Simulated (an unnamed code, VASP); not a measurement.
## Two plane-wave programs on Cu3N

```
CELL_PARAMETERS angstrom
3.78937 0.00000 0.00000
0.00000 3.78937 0.00000
0.00000 0.00000 3.78937
ATOMIC_POSITIONS crystal
Cu 0.50000 0.00000 0.00000
Cu 0.00000 0.50000 0.00000
Cu 0.00000 0.00000 0.50000
N 0.00000 0.00000 0.00000
```

Alike in both runs: task single point; functional PBE; k mesh 4 × 4 × 4; occupations fermi-dirac, width 0.02 eV; no spin polarisation.

```csv
,VASP,unnamed code
version,VASP 6.6.1,unnamed code
potentials or method,"VASP PAW PBE potentials, release 64 (Cu, N)",plane waves
plane-wave cutoff (eV),600,500
valence electrons in the cell,38,62
```

|  | VASP | unnamed code | unnamed code less VASP |
| --- | --- | --- | --- |
| pressure (GPa) | 5.3 | 4.4 | -0.85 |

VASP's potentials hold 38 valence electrons a cell and the unnamed code's 62, so a difference there can come from the potentials and not from the codes.

Cost of the runs:

- unnamed code: 1.2 s of wall time on 4 threads of an Arm Neoverse V1, started by `dft run input.yaml --threads 4 --pin off --max-ram 3686MiB --backend cpu --events-out ev --progress --plain --runs-dir out`.

Each time is that of a single run on a host shared with other jobs, which can slow it. A run may also have computed things that aren't shown. The unnamed code was a development build.
